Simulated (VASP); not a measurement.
# GaSb (buck sheet) in VASP: single point with PBEsol

Aim: the single point of GaSb (buck sheet) with PBEsol.

All numbers are computed with VASP 6.6.1; they aren't measurements. Logs are shortened: lines on timing, memory, paths and dates and some standing lists are left out, and cuts for length are marked.

**1. The cell of the first run**

The cell holds a slab with vacuum, 2 atoms: a = 4.145 Å, b = 4.145 Å, c = 18.000 Å, α = 90.00°, β = 90.00°, γ = 120.00°.

**2. Single point, PBEsol**

Contents of INCAR:

```
SYSTEM = GaSb
PREC = Accurate ; ENCUT = 400
EDIFF = 1E-6 ; ISMEAR = 0
SIGMA = 0.1 ; LREAL = .False.
LASPH = .True. ; NELM = 120
ALGO = Normal ; ISIF = 2
LWAVE = .False. ; LCHARG = .False.
LDIPOL = .True. ; IDIPOL = 3
DIPOL = 0.5 0.5 0.515 ; GGA = PS
NBANDS = 16 ; GGA_COMPAT = .False.
NELMDL = -8
```

Contents of KPOINTS:

```
regular mesh
0
Gamma
  6 6 1
  0 0 0
```

Contents of POSCAR:

```
GaSb
1.0
    4.1453020000      0.0000000000      0.0000000000
   -2.0726510000      3.5899370000      0.0000000000
    0.0000000000      0.0000000000     18.0000000000
Ga Sb
1 1
Direct
    0.3333333300      0.6666666700      0.5000000000
    0.6666666700      0.3333333300      0.5299860000
```

Potentials or basis: VASP PAW PBE potentials, release 64 (Ga_d, Sb).

The run is started by

```
$ cat potpaw_PBE.64/Ga_d/POTCAR potpaw_PBE.64/Sb/POTCAR > POTCAR
$ mpirun -np 1 vasp_std > vasp.out
```

OUTCAR:

```text
SYSTEM = GaSb
   PREC = Accurate
   ENCUT = 400
   EDIFF = 1E-6
   ISMEAR = 0
   LREAL = .False.
   LASPH = .True.
   NELM = 120
   ISIF = 2
   GGA = PS
   NELMDL = -8

 ion  position               nearest neighbor table
   1  0.333  0.667  0.500-   2 2.45   2 2.45   2 2.45
   2  0.667  0.333  0.530-   1 2.45   1 2.45   1 2.45

  LATTYP: Found a hexagonal cell.
 ALAT       =     4.1453020000
 C/A-ratio  =     4.3422650509

  Lattice vectors:

 A1 = (   4.1453020000,   0.0000000000,   0.0000000000)
 A2 = (  -2.0726510000,   3.5899370000,   0.0000000000)
 A3 = (   0.0000000000,   0.0000000000,  18.0000000000)

Analysis of symmetry for initial positions (statically):
=====================================================================
 Subroutine PRICEL returns:
 Original cell was already a primitive cell.

 Routine SETGRP: Setting up the symmetry group for a
 hexagonal supercell.

 Subroutine GETGRP returns: Found  6 space group operations
 (whereof  6 operations were pure point group operations)
 out of a pool of 24 trial point group operations.

The static configuration has the point symmetry C_3v.

Analysis of symmetry for dynamics (positions and initial velocities):
=====================================================================
 Subroutine PRICEL returns:
 Original cell was already a primitive cell.

 Routine SETGRP: Setting up the symmetry group for a
 hexagonal supercell.

 Subroutine GETGRP returns: Found  6 space group operations
 (whereof  6 operations were pure point group operations)
 out of a pool of 24 trial point group operations.

The dynamic configuration has the point symmetry C_3v.

 Subroutine INISYM returns: Found  6 space group operations
 (whereof  6 operations are pure point group operations),
 and found     1 'primitive' translations

----------------------------------------------------------------------------------------

                                     Primitive cell

  volume of cell :     267.8647

  direct lattice vectors                    reciprocal lattice vectors
     4.145302000  0.000000000  0.000000000     0.241236947  0.139278210  0.000000000
    -2.072651000  3.589937000  0.000000000     0.000000000  0.278556420  0.000000000
     0.000000000  0.000000000 18.000000000     0.000000000  0.000000000  0.055555556

  length of vectors
     4.145302000  4.145302140 18.000000000     0.278556430  0.278556420  0.055555556

  position of ions in fractional coordinates (direct lattice)
     0.333333330  0.666666670  0.500000000
     0.666666670  0.333333330  0.529986000

  ion indices of the primitive-cell ions
   primitive index   ion index
                 1           1
                 2           2

----------------------------------------------------------------------------------------

 KPOINTS: regular mesh

Automatic generation of k-mesh.
 Grid dimensions read from file:
 generate k-points for:    6    6    1

 Generating k-lattice:

  Cartesian coordinates                     Fractional coordinates (reciprocal lattice)
     0.040206158  0.023213035  0.000000000     0.166666667  0.000000000  0.000000000
     0.000000000  0.046426070  0.000000000     0.000000000  0.166666667  0.000000000
     0.000000000  0.000000000  0.055555556     0.000000000  0.000000000  1.000000000

  Length of vectors
     0.046426072  0.046426070  0.055555556

  Shift w.r.t. Gamma in fractional coordinates (k-lattice)
     0.000000000  0.000000000  0.000000000

 Subroutine IBZKPT returns following result:
 ===========================================

 Found      7 irreducible k-points:

 Following reciprocal coordinates:
            Coordinates               Weight
  0.000000  0.000000  0.000000      1.000000
  0.166667  0.000000  0.000000      6.000000
  0.333333  0.000000  0.000000      6.000000
  0.500000  0.000000  0.000000      3.000000
  0.166667  0.166667  0.000000      6.000000
  0.333333  0.166667  0.000000     12.000000
  0.333333  0.333333  0.000000      2.000000
   k-points           NKPTS =      7   k-points in BZ     NKDIM =      7   number of bands    NBANDS=     16
   number of dos      NEDOS =    301   number of ions     NIONS =      2
   total plane-waves  NPLWV =  94080
   dimension x,y,z NGX =    28 NGY =   28 NGZ =  120
   dimension x,y,z NGXF=    56 NGYF=   56 NGZF=  240
   ions per type =               1   1
   NGX,Y,Z   is equivalent  to a cutoff of  11.23, 11.23, 11.08 a.u.
   NGXF,Y,Z  is equivalent  to a cutoff of  22.46, 22.46, 22.17 a.u.
 SYSTEM =  GaSb
   PREC   = accura    normal or accurate (medium, high low for compatibility)
   ISTART =      0    job   : 0-new  1-cont  2-samecut
   ICHARG =      2    charge: 1-file 2-atom 10-const
   ISPIN  =      1    spin polarized calculation?
   LNONCOLLINEAR =      F non collinear calculations
   LSORBIT =      F    spin-orbit coupling
   LASPH  =      T    aspherical Exc in radial PAW
   ENCUT  =  400.0 eV  29.40 Ry    5.42 a.u.   6.76  6.76 29.35*2*pi/ulx,y,z
   NELM   =    120;   NELMIN=  2; NELMDL= -8     # of ELM steps
   EDIFF  = 0.1E-05   stopping-criterion for ELM
   LREAL  =      F    real-space projection
   EDIFFG = 0.1E-04   stopping-criterion for IOM
   NSW    =      0    number of steps for IOM
   IBRION =     -1    ionic relax: 0-MD 1-quasi-New 2-CG
   NFREE  =      0    steps in history (QN), initial steepest desc. (CG)
   ISIF   =      2    stress and relaxation
   ISYM   =      2    0-nonsym 1-usesym 2-fastsym
   POTIM  = 0.5000    time-step for ionic-motion
   TEBEG  =    0.0;   TEEND  =   0.0 temperature during run
   PSTRESS=    0.0 pullay stress
   NELECT =      18.0000    total number of electrons
   NUPDOWN=      -1.0000    fix difference up-down
   EMIN   =  10.00;   EMAX   =-10.00  energy-range for DOS
   EFERMI =   0.00;   METHOD = LEGACY
   ISMEAR =     0;   SIGMA  =   0.10  broadening in eV -4-tet -1-fermi 0-gaus
   EFERMI_NEDOS =   21; number of points for ismear=-14 and -15
   IALGO  =     38    algorithm
   IMIX   =      4    mixing-type and parameters
     AMIX     =   0.40;   BMIX     =  1.00
     AMIX_MAG =   1.60;   BMIX_MAG =  1.00
  volume/ion in A,a.u.               =     133.93       903.82
  Fermi-wavevector in a.u.,A,eV,Ry     =   0.665570  1.257745  6.027158  0.442984
  Thomas-Fermi vector in A             =   1.739606
   LORBIT       =      0    0 simple, 1 ext, 2 COOP (PROOUT), +10 PAW based schemes
   GGA     = PS    functional components
   LHFCALC =     F    Hartree Fock is set to
   AEXX    =    0.0000 exact exchange contribution
   IVDW    =     0    specifies the selected vdW correction
   LEPSILON=     F    determine dielectric tensor
   LRPA    =     F    only Hartree local field effects (RPA)
 non-spin polarized calculation
 Gauss-broadening in eV      SIGMA  =   0.10
  energy-cutoff  :      400.00
  volume of cell :      267.86
 maximum number of plane-waves:      4907
 NGX is ok and might be reduce to    28
   NGX = 13   NGY = 13   NGZ = 59

 number of electron      17.9999978 magnetization

 dipolmoment           0.000000      0.000000      0.034344 electrons x Angstroem

 Free energy of the ion-electron system (eV)
  ---------------------------------------------------
  ext. energy  EPLUGINS =         0.00000000
  ---------------------------------------------------
  free energy    TOTEN  =        -7.02083050 eV

  energy without entropy =       -7.02083050  energy(sigma->0) =       -7.02083050

 E-fermi :  -2.5755     XC(G=0):  -2.5478

 val. band max:       -3.0175099609   @ k =   0.3333   0.3333   0.0000
 cond. band min:      -1.6319536090   @ k =   0.3333   0.3333   0.0000
 fundamental gap:      1.3855563520
 Fermi energy:        -2.5755263217

 k-point     1 :       0.0000    0.0000    0.0000
  band No.  band energies     occupation
      1     -17.8026      2.00000
      2     -17.7436      2.00000
      3     -17.7436      2.00000
      4     -17.6859      2.00000
      5     -17.6859      2.00000
      6     -13.7582      2.00000
[... 8 lines left out ...]
     15       2.0360      0.00000
     16       3.2005      0.00000

 k-point     2 :       0.1667    0.0000    0.0000
  band No.  band energies     occupation
      1     -17.7988      2.00000
      2     -17.7446      2.00000
      3     -17.7374      2.00000
      4     -17.6881      2.00000
      5     -17.6838      2.00000
      6     -13.4703      2.00000
[... 8 lines left out ...]
     15       2.4784      0.00000
     16       2.9079      0.00000

 k-point     3 :       0.3333    0.0000    0.0000
  band No.  band energies     occupation
      1     -17.7981      2.00000
      2     -17.7412      2.00000
      3     -17.7273      2.00000
      4     -17.6922      2.00000
      5     -17.6772      2.00000
      6     -12.6644      2.00000
[... 8 lines left out ...]
     15       4.3732      0.00000
     16       4.5393      0.00000

 k-point     4 :       0.5000    0.0000    0.0000
  band No.  band energies     occupation
      1     -17.8004      2.00000
      2     -17.7377      2.00000
      3     -17.7237      2.00000
      4     -17.6939      2.00000
      5     -17.6725      2.00000
      6     -11.9422      2.00000
[... 8 lines left out ...]
     15       4.6627      0.00000
     16       4.9677      0.00000

 k-point     5 :       0.1667    0.1667    0.0000
  band No.  band energies     occupation
      1     -17.7958      2.00000
      2     -17.7444      2.00000
      3     -17.7293      2.00000
      4     -17.6908      2.00000
      5     -17.6797      2.00000
      6     -12.9164      2.00000
[... 8 lines left out ...]
     15       3.1360      0.00000
     16       3.7416      0.00000

 k-point     6 :       0.3333    0.1667    0.0000
  band No.  band energies     occupation
      1     -17.7958      2.00000
      2     -17.7403      2.00000
      3     -17.7246      2.00000
      4     -17.6933      2.00000
      5     -17.6740      2.00000
      6     -12.0091      2.00000
[... 8 lines left out ...]
     15       4.2984      0.00000
     16       4.3895      0.00000

 k-point     7 :       0.3333    0.3333    0.0000
  band No.  band energies     occupation
      1     -17.7924      2.00000
      2     -17.7401      2.00000
      3     -17.7243      2.00000
      4     -17.6939      2.00000
      5     -17.6732      2.00000
      6     -11.5175      2.00000
[... 8 lines left out ...]
     15       4.2779      0.00000
     16       4.3424      0.00000

------------------------ aborting loop because EDIFF is reached ----------------------------------------

 vacuum level on the upper side and lower side of the slab       (xc-potential included)         0.006        -0.383

  FORCE on cell =-STRESS in cart. coord.  units (eV):
  Direction    XX          YY          ZZ          XY          YZ          ZX
  --------------------------------------------------------------------------------------
  -------------------------------------------------------------------------------------
  Total        3.5482648      3.5482651      0.2604025     -0.0000000      0.0000000      0.0000000
  in kB       21.2232113     21.2232132      1.5575435     -0.0000000      0.0000000      0.0000000
  external PRESSURE =      14.6679894 kB  Pullay stress =       0.0000000 kB

 VOLUME and BASIS-vectors are now :
 -----------------------------------------------------------------------------
  energy-cutoff  :      400.00
  volume of cell :      267.86
      direct lattice vectors                 reciprocal lattice vectors
     4.145302000  0.000000000  0.000000000     0.241236947  0.139278210  0.000000000
    -2.072651000  3.589937000  0.000000000     0.000000000  0.278556420  0.000000000
     0.000000000  0.000000000 18.000000000     0.000000000  0.000000000  0.055555556

 POSITION                                       TOTAL-FORCE (eV/Angst)
 -----------------------------------------------------------------------------------
     -0.00000      2.39329      9.00000         0.000000      0.000000     -0.590098
      2.07265      1.19665      9.53975         0.000000      0.000000      0.590098
 -----------------------------------------------------------------------------------
    total drift:                               -0.000001      0.000005     -0.000017

  FREE ENERGIE OF THE ION-ELECTRON SYSTEM (eV)
  ---------------------------------------------------
  free  energy   TOTEN  =        -7.0208304969 eV

  energy  without entropy=       -7.0208304969  energy(sigma->0) =       -7.02083050

 vacuum level on the upper side and lower side of the slab         2.061         1.699
```

Run time: 23 s. Hardware: 1 thread of Intel Xeon 6975P-C (Granite Rapids), shared host; peak memory 0.27 GiB.

What came out:

| Item | Value |
| --- | --- |
| Free energy | -7.0208 eV |
| Largest force | 0.590 eV/Å |
| Band gap on the k mesh | 1.39 eV, direct |

Forces on the atoms (eV/Å):
```
Ga   0.000  0.000 -0.590
Sb   0.000  0.000  0.590
```

Caveat: the PAW data sets were made with another functional, which shifts forces and pressure a little; spin-orbit coupling is left out, which moves the levels of the heavy elements.
